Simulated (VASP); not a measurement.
Set up this calculation in VASP 6.6.1, as the native input.

```yaml
Task: single point
Functional: PBE
Potentials_or_basis: VASP PAW PBE potentials, release 64 (Mn_pv, O)
Cutoff: 520 eV
k_mesh: 14 × 14 × 14
Occupations: fermi-dirac, width 0.0612256 eV
Spin: no spin polarisation
Dipole_correction: no
Further_INCAR_settings: ALGO = Normal; EDIFF = 1e-06; NBANDS = 20
```

The structure of MnO2 (fluorite type) lies in POSCAR:

```
MnO2
1.0
    0.0000000000      2.2627424124      2.2627424124
    2.2627424124      0.0000000000      2.2627424124
    2.2627424124      2.2627424124      0.0000000000
Mn O
1 2
Direct
    0.0000000000      0.0000000000      0.0000000000
    0.2500000000      0.2500000000      0.2500000000
    0.7500000000      0.7500000000      0.7500000000
```

One way to write it, as run:

INCAR

```
SYSTEM = MnO2
ALGO = Normal
EDIFF = 1E-6
ENCUT = 520
GGA = PE
ISIF = 2
ISMEAR = -1
LASPH = .True.
LCHARG = .False.
LREAL = .False.
LWAVE = .False.
NBANDS = 20
NELM = 80
PREC = Accurate
SIGMA = 0.06122561905347299
```

KPOINTS

```
k-points
0
Gamma
  14 14 14
  0 0 0
```

Potentials or basis: VASP PAW PBE potentials, release 64 (Mn_pv, O).

Command:

```bash
$ cat potpaw_PBE.64/Mn_pv/POTCAR potpaw_PBE.64/O/POTCAR > POTCAR
$ mpirun -np 1 vasp_std > vasp.out
```

Results of the run:

```yaml
Pressure: 21.0 GPa
```

Caveat: an odd number of electrons without spin polarisation forces a metal; a magnetic or distorted state may lie lower; the run has no spin polarisation.

Wall time 27 s on 1 thread of Intel(R) Xeon(R) Platinum 8559C (Emerald Rapids), with other jobs on the host, peak memory 0.16 GiB.
